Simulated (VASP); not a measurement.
A run of VASP 6.6.1:

The input INCAR:

```
PREC     = Accurate       # precision mode
ENCUT    = 600            # plane-wave cutoff, eV
EDIFF    = 1E-6           # SCF threshold, eV
ISMEAR   = 0              # smearing method
SIGMA    = 0.05           # smearing width, eV
LREAL    = False          # projectors in reciprocal space
LASPH    = True           # aspherical terms in the spheres
NELM     = 200            # most SCF steps
ALGO     = Normal         # electronic algorithm
ISIF     = 2              # what is computed and relaxed
LWAVE    = False          # write WAVECAR
LCHARG   = False          # write CHGCAR
GGA      = PE             # functional
NBANDS   = 22             # bands
GGA_COMPAT= False        
LMAXMIX  = 6              # l up to which the mixer works
```

KPOINTS

```
Automatic mesh
0
Gamma
  4 4 2
```

Contents of POSCAR:

```
HoSb2
1.0
    1.7146366104     -2.9601946630     -0.1305134328
    1.7146366104      2.9601946630     -0.1305134328
   -0.6121599241      0.0000000000      7.5210354898
Ho Sb
1 2
Direct
    0.0445757410     -0.0445757410      0.0000000000
   -0.1104857794      0.4340899615      0.3237343162
    0.5659100385      0.1104857794      0.6762656838
```

Potentials or basis: VASP PAW PBE potentials, release 64 (Ho, Sb).

The run is started by

```console
$ cat potpaw_PBE.64/Ho/POTCAR potpaw_PBE.64/Sb/POTCAR > POTCAR
$ mpirun -np 1 vasp_std > vasp.out
```

Hardware: 1 thread of Intel Xeon 8259CL, on a shared host.

Problem. Estimate the wall time of this run.

Solution. Run time: 4.1 min on 1 thread of Intel Xeon 8259CL, on a shared host, peak memory 0.23 GiB. Counts: scf iterations 44, k points 14.
